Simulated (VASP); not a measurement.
Zn3CdTe4, 8 atoms in the cell. The structure is cubic, space group P-43m (No. 215). Conventional cell: a = 6.288 Å, b = 6.288 Å, c = 6.288 Å, α = 90.00°, β = 90.00°, γ = 90.00°. Within 3.5 Å of Zn (site symmetry -42m) lie 4 Te at 2.69 Å. Cd (site symmetry -43m) has 4 Te at 2.82 Å within 3.7 Å. Within 3.5 Å of Te (site symmetry 3m) lie 3 Zn at 2.69 Å and 1 Cd at 2.82 Å. 

* Program: VASP 6.6.1
* Task: single point
* Functional: PBE
* Potentials or basis: VASP PAW PBE potentials, release 64 (Zn, Cd, Te)
* Cutoff: 520 eV
* k mesh: 4 × 4 × 4
* Occupations: gaussian, width 0.02 eV
* Spin: no spin polarisation
* Dipole correction: no
* Further INCAR settings: ALGO = Normal; EDIFF = 1e-07; NBANDS = 46

Potentials or basis: VASP PAW PBE potentials, release 64 (Zn, Cd, Te).

Launch:

```sh
$ cat potpaw_PBE.64/Zn/POTCAR potpaw_PBE.64/Cd/POTCAR potpaw_PBE.64/Te/POTCAR > POTCAR
$ mpirun -np 1 vasp_std > vasp.out
```

Hardware: 1 thread of Oxide Virtual Turin-like Processor, with other jobs on the host.

**Question.** How long does it take, and how much memory?

**Answer.** Run time: 2.5 min on 1 thread of Oxide Virtual Turin-like Processor, with other jobs on the host, peak memory 0.34 GiB. Counts: scf iterations 15, k points 10.
